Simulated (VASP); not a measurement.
Write the native input for VASP 6.6.1 that does the following.

```
Task                   : relaxation of cell and atoms
Functional             : PBE
Potentials or basis    : VASP PAW PBE potentials, release 64 (Si)
Cutoff                 : 600 eV
k mesh                 : 28 × 28 × 28
Occupations            : gaussian, width 0.1 eV
Spin                   : no spin polarisation
Dipole correction      : no
Further INCAR settings : ALGO = Normal; EDIFF = 1e-07; IBRION = 2; EDIFFG = -0.01; NSW = 100; ISIF = 3
```

The structure of Si lies in POSCAR:

```
Si
1.0
   -1.3170384377      1.4646614141      1.8819035333
    1.3170384377     -1.4646614141      1.8819035333
    1.3170384377      1.4646614141     -1.8819035333
Si
1
Direct
    0.0000000000      0.0000000000      0.0000000000
```

The cell was generated, and may not be a known phase.

The input as run:

INCAR

```
SYSTEM = Si
PREC = Accurate
ENCUT = 600
EDIFF = 1E-7
ISMEAR = 0
SIGMA = 0.1
LREAL = .False.
LASPH = .True.
NELM = 100
ALGO = Normal
ISIF = 3
LWAVE = .False.
LCHARG = .False.
GGA = PE
IBRION = 2
NSW = 100
EDIFFG = -0.01
```

KPOINTS

```
Automatic mesh
0
Gamma
  28 28 28
  0 0 0
```

Potentials or basis: VASP PAW PBE potentials, release 64 (Si).

Run with:

```bash
$ cat potpaw_PBE.64/Si/POTCAR > POTCAR
$ mpirun -np 1 vasp_std > vasp.out
```

It gave:

The relaxed volume is 14.51 Å³/atom and the relaxed cell is a = 2.688 Å, b = 2.688 Å, c = 2.688 Å, α = 120.84°, β = 104.12°, γ = 104.09°. The space group after relaxing (to 0.1 Å) is I4/mmm (No. 139), the energy gained by relaxing is 53.2 meV/atom and the ionic steps are 47. The pressure after relaxing is 0.0 GPa. The band gap on the k mesh is zero (bands 2 and 3 overlap by 13.01 eV).

It took 57 min on 1 thread of Intel(R) Xeon(R) Platinum 8488C (Sapphire Rapids), with other jobs on the host, peak memory 0.42 GiB.
